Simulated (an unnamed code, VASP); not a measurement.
# NiO2 in VASP and in the unnamed code

```
Ni O
1.0
     1.40213    0.80952    6.97429
    -1.40213    0.80952    6.97429
     0.00000   -1.61904    6.97429
Ni O
1 2
Direct
  0.00000 0.00000 0.00000
  0.37879 0.37879 0.37879
  0.62121 0.62121 0.62121
```

Alike in both runs: task single point; functional PBEsol; k mesh 11 × 11 × 11; occupations fermi-dirac, width 0.05 eV; collinear spin.

|  | VASP | unnamed code |
| --- | --- | --- |
| version | VASP 6.6.1 | unnamed code |
| potentials or method | VASP PAW PBE potentials, release 64 (Ni, O) | unnamed-code PAW |
| plane-wave cutoff (eV) | 520 | 420 |
| valence electrons in the cell | 22 | 30 |

The unnamed code gave:

| Quantity | Value |
| --- | --- |
| gap on the k mesh at the Fermi level (eV) | 1.25 |
| least direct gap on the mesh (eV) | 1.52 |
| pressure (GPa) | -3.8 |
| traceless stress, the component that is largest in VASP (GPa) | 0.57 |
| rms of the force components (eV/Å) | 0.237 |
| net moment per atom (μB) | 0.00 |

Task: What did VASP give for the same quantities?

Result: gap on the k mesh at the Fermi level (eV): 1.24; least direct gap on the mesh (eV): 1.50; pressure (GPa): -3.4; traceless stress, the component that is largest in VASP (GPa): 0.38; rms of the force components (eV/Å): 0.207; net moment per atom (μB): 0.00.

VASP's potentials were made for PBE, not for PBEsol. Atom by atom the forces differ by 0.029 eV/Å (rms over components). The functional is the same, so the differences come from potentials, cutoffs and numerics. VASP's potentials hold 22 valence electrons a cell and the unnamed code's 30, so a difference there can come from the potentials and not from the codes.

Noted on the unnamed code's run: odd divisions of the mesh miss points on the zone boundary, where band edges often lie, so the gap on the mesh can be too wide.

Time and hardware:

|  | VASP | unnamed code |
| --- | --- | --- |
| wall time | not given | 22 s |
| run on | 1 core | 1 thread |
| processor | virtual AMD Turin | Intel Xeon at 2.3 GHz |
| launch command | `mpirun -np 1 vasp_std > vasp.out` | `dft run input.yaml --threads 1 --pin off --max-ram 3584MiB --backend cpu --events-out ev --progress --plain --runs-dir out` |

Each run was timed once on a shared host, so it is rough. A time includes anything else that the run computed. The unnamed code was a development build. These times show the scale of the cost.
